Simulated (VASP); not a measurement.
AlRu, 2 atoms in the cell. It takes space group Pm-3m (No. 221, cubic). Conventional cell: a = 2.992 Å, b = 2.992 Å, c = 2.992 Å, α = 90.00°, β = 90.00°, γ = 90.00°. Al (site symmetry m-3m) has 8 Ru at 2.59 Å and 6 Al at 2.99 Å within 3.4 Å. Within 3.4 Å of Ru (site symmetry m-3m) lie 8 Al at 2.59 Å and 6 Ru at 2.99 Å. 

```yaml
Program: VASP 6.6.1
Task: electric field gradients
Functional: r2SCAN
Potentials_or_basis: VASP PAW PBE potentials, release 64 (Al, Ru_pv)
Cutoff: 440 eV
k_mesh: 16 × 16 × 16
Occupations: fermi-dirac, width 0.05 eV
Spin: no spin polarisation
Dipole_correction: no
Further_INCAR_settings: ALGO = Normal; EDIFF = 1e-08; NBANDS = 16
```

Potentials or basis: VASP PAW PBE potentials, release 64 (Al, Ru_pv).

Run with:

```sh
$ cat potpaw_PBE.64/Al/POTCAR potpaw_PBE.64/Ru_pv/POTCAR > POTCAR
$ cp INCAR.step1 INCAR
$ mpirun -np 1 vasp_std > vasp.out
$ cp INCAR.step2 INCAR
$ mpirun -np 1 vasp_std > vasp.out
```

Hardware: 1 thread of Intel Xeon 8481C, with other jobs on the host.

Estimate the wall time of this run.

Wall time 81 s on 1 thread of Intel Xeon 8481C (shared host), peak memory 0.17 GiB. Counts: k points 165.
